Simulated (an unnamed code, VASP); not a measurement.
**ZnS in VASP and in the unnamed code**

File INCAR:

```
PREC = Accurate
ENCUT = 520
EDIFF = 1E-6
ISMEAR = 0
SIGMA = 0.05
LREAL = F
LASPH = T
NELM = 100
ALGO = Normal
ISIF = 2
LWAVE = F
LCHARG = F
GGA = PS
NBANDS = 66
```

KPOINTS

```
Automatic mesh
0
Gamma
  9 9 2
```

POSCAR

```
ZnS
1.0
    3.8550092925      0.0000000000      0.0000000000
   -1.9275046462      3.3385359792      0.0000000000
    0.0000000000      0.0000000000     17.9084456684
Zn S
6 6
Direct
    0.0000000000      0.0000000000      0.0000277175
    0.0000000000      0.0000000000      0.5000277175
    0.3333333333      0.6666666667      0.1668215992
    0.6666666667      0.3333333333      0.6668215992
    0.6666666667      0.3333333333      0.3332753580
    0.3333333333      0.6666666667      0.8332753580
    0.0000000000      0.0000000000      0.1251125986
    0.0000000000      0.0000000000      0.6251125986
    0.3333333333      0.6666666667      0.2916367831
    0.6666666667      0.3333333333      0.7916367831
    0.6666666667      0.3333333333      0.4581259436
    0.3333333333      0.6666666667      0.9581259436
```

Input for the unnamed code:

```yaml
crystal:
  lattice:
    - [3.8550092925, 0.0, 0.0]
    - [-1.9275046462, 3.3385359792, 0.0]
    - [0.0, 0.0, 17.9084456684]
  atoms:
    - { symbol: Zn, position: [0.0, 0.0, 2.77175e-05] }
    - { symbol: Zn, position: [0.0, 0.0, 0.5000277175] }
    - { symbol: Zn, position: [0.3333333333, 0.6666666667, 0.1668215992] }
    - { symbol: Zn, position: [0.6666666667, 0.3333333333, 0.6668215992] }
    - { symbol: Zn, position: [0.6666666667, 0.3333333333, 0.333275358] }
    - { symbol: Zn, position: [0.3333333333, 0.6666666667, 0.833275358] }
    - { symbol: S, position: [0.0, 0.0, 0.1251125986] }
    - { symbol: S, position: [0.0, 0.0, 0.6251125986] }
    - { symbol: S, position: [0.3333333333, 0.6666666667, 0.2916367831] }
    - { symbol: S, position: [0.6666666667, 0.3333333333, 0.7916367831] }
    - { symbol: S, position: [0.6666666667, 0.3333333333, 0.4581259436] }
    - { symbol: S, position: [0.3333333333, 0.6666666667, 0.9581259436] }
basis:
  ecutwfc: 520.0
kpoints:
  mp_grid: { grid: [9, 9, 2] }
hamiltonian:
  xc: pbesol
scf:
  occupations: { method: gaussian, width: 0.05 }
output:
  forces: true
  stress: true
  eigenvalues: true
```

Alike in both runs: task single point; functional PBEsol; k mesh 9 × 9 × 2; occupations gaussian, width 0.05 eV; no spin polarisation.

|  | VASP | unnamed code |
| --- | --- | --- |
| version | VASP 6.6.1 | unnamed code |
| potentials or method | VASP PAW PBE potentials, release 64 (Zn, S) | scalar-relativistic, plane waves, PAW |
| plane-wave cutoff (eV) | 520 | 520 |
| valence electrons in the cell | 108 | 108 |

The unnamed code gave:

```
gap on the k mesh at the Fermi level (eV)                     : 2.02
least direct gap on the mesh (eV)                             : 2.02
pressure (GPa)                                                : 0.5
traceless stress, the component that is largest in VASP (GPa) : 5.87
rms of the force components (eV/Å)                            : 0.277
```

Task: Estimate VASP's values.

Result: gap on the k mesh at the Fermi level (eV): 2.02; least direct gap on the mesh (eV): 2.02; pressure (GPa): 0.7; traceless stress, the component that is largest in VASP (GPa): 5.90; rms of the force components (eV/Å): 0.279.

VASP's potentials were made for PBE, not for PBEsol. Atom by atom the forces differ by 0.002 eV/Å (rms over components).

Run times:

|  | VASP | unnamed code |
| --- | --- | --- |
| wall time | not given | 14 s |
| run on | 1 core | 4 threads |
| processor | Intel Xeon Platinum 8488C (Sapphire Rapids) | Arm Neoverse V1 |
| launch command | `mpirun -np 1 vasp_std > vasp.out` | `dft run input.yaml --threads 4 --pin off --max-ram 8192MiB --backend cpu --events-out ev --progress --plain --runs-dir out` |

Each time is that of a single run on a host shared with other jobs, which can slow it. A time includes anything else that the run computed. The unnamed code was a development build.
